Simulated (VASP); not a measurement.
# Zn18HS17 (a cell with a defect): single point with PBE

Zn18HS17 (a cell with a defect):

```
CELL_PARAMETERS angstrom
5.71800 3.30129 0.00000
-5.71800 3.30129 0.00000
0.00000 0.00000 18.68999
ATOMIC_POSITIONS crystal
Zn 0.99608 0.99608 0.99677
Zn 0.33333 0.67059 0.99677
Zn 0.67059 0.33333 0.99677
Zn 0.99937 0.99937 0.50157
Zn 0.33333 0.66729 0.50157
Zn 0.66729 0.33333 0.50157
Zn 0.33333 0.33333 0.13811
Zn 0.66667 0.00000 0.16824
Zn 0.00000 0.66667 0.16824
Zn 0.33333 0.00080 0.66690
Zn 0.66587 0.66587 0.66690
Zn 0.00080 0.33333 0.66690
Zn 0.33333 0.01597 0.33594
Zn 0.65070 0.65070 0.33594
Zn 0.01597 0.33333 0.33594
Zn 0.33333 0.33333 0.83264
Zn 0.66667 0.00000 0.83104
Zn 0.00000 0.66667 0.83104
S 0.99388 0.99388 0.12528
S 0.33333 0.67279 0.12528
S 0.67279 0.33333 0.12528
S 0.99905 0.99905 0.62511
S 0.33333 0.66762 0.62511
S 0.66762 0.33333 0.62511
S 0.66667 0.00000 0.29281
S 0.00000 0.66667 0.29281
S 0.33333 0.00098 0.79163
S 0.66569 0.66569 0.79163
S 0.00098 0.33333 0.79163
S 0.33333 0.00267 0.45815
S 0.66400 0.66400 0.45815
S 0.00267 0.33333 0.45815
S 0.33333 0.33333 0.95979
S 0.66667 0.00000 0.95713
S 0.00000 0.66667 0.95713
H 0.33333 0.33333 0.31700
```

```yaml
Program: VASP 6.6.1
Task: single point
Functional: PBE
Potentials_or_basis: VASP PAW PBE potentials, release 64 (Zn, S, H)
Cutoff: 520 eV
k_mesh: 3 × 3 × 1
Occupations: fermi-dirac, width 0.01 eV
Spin: no spin polarisation
Dipole_correction: no
Charge: 1
Further_INCAR_settings: LREAL = Auto; ALGO = Normal; EDIFF = 1e-06; NBANDS = 184; NELECT = 318.0
```

- Largest force: 0.025 eV/Å

Forces on the atoms (eV/Å):
```
Zn   0.000  0.003  0.012
Zn   0.003 -0.002  0.012
Zn  -0.003 -0.002  0.012
Zn   0.000 -0.008 -0.005
Zn  -0.007  0.004 -0.005
Zn   0.007  0.004 -0.005
Zn   0.000  0.000  0.014
Zn   0.000  0.000  0.004
Zn   0.000  0.000  0.004
Zn  -0.004  0.002  0.001
Zn   0.000 -0.005  0.001
Zn   0.004  0.002  0.001
Zn  -0.010  0.006 -0.011
Zn   0.000 -0.011 -0.011
Zn   0.010  0.006 -0.011
Zn   0.000  0.000  0.006
Zn   0.000  0.000  0.000
Zn   0.000  0.000  0.000
S    0.000 -0.013 -0.010
S   -0.011  0.006 -0.010
S    0.011  0.006 -0.010
S    0.000  0.001  0.007
S    0.001  0.000  0.007
S   -0.001  0.000  0.007
S    0.000  0.000  0.003
S    0.000  0.000  0.003
S    0.007 -0.004  0.003
S    0.000  0.008  0.003
S   -0.007 -0.004  0.003
S   -0.021  0.012 -0.001
S    0.000 -0.025 -0.001
S    0.021  0.012 -0.001
S    0.000  0.000 -0.022
S    0.000  0.000  0.001
S    0.000  0.000  0.001
H    0.000  0.000 -0.003
```

Levels at points of the mesh, in eV from the Fermi level:
| k point | band 155 | band 156 | band 157 | band 158 | band 159 | band 160 | band 161 | band 162 | band 163 | band 164 |
| --- | --- | --- | --- | --- | --- | --- | --- | --- | --- | --- |
| (0.00, 0.00, 0.00) | -0.60 | -0.60 | -0.60 | -0.29 | -0.29 | 1.84 | 2.48 | 2.48 | 2.48 | 2.64 |

It took 18 min on 1 thread of Intel(R) Xeon(R) Processor (Emerald Rapids), on a shared host, peak memory 0.85 GiB.

Caveat: the cell carries a net charge on a neutralising background, which shifts energy and pressure; the cell is charged against a uniform background, so pressure and absolute levels hang on convention.
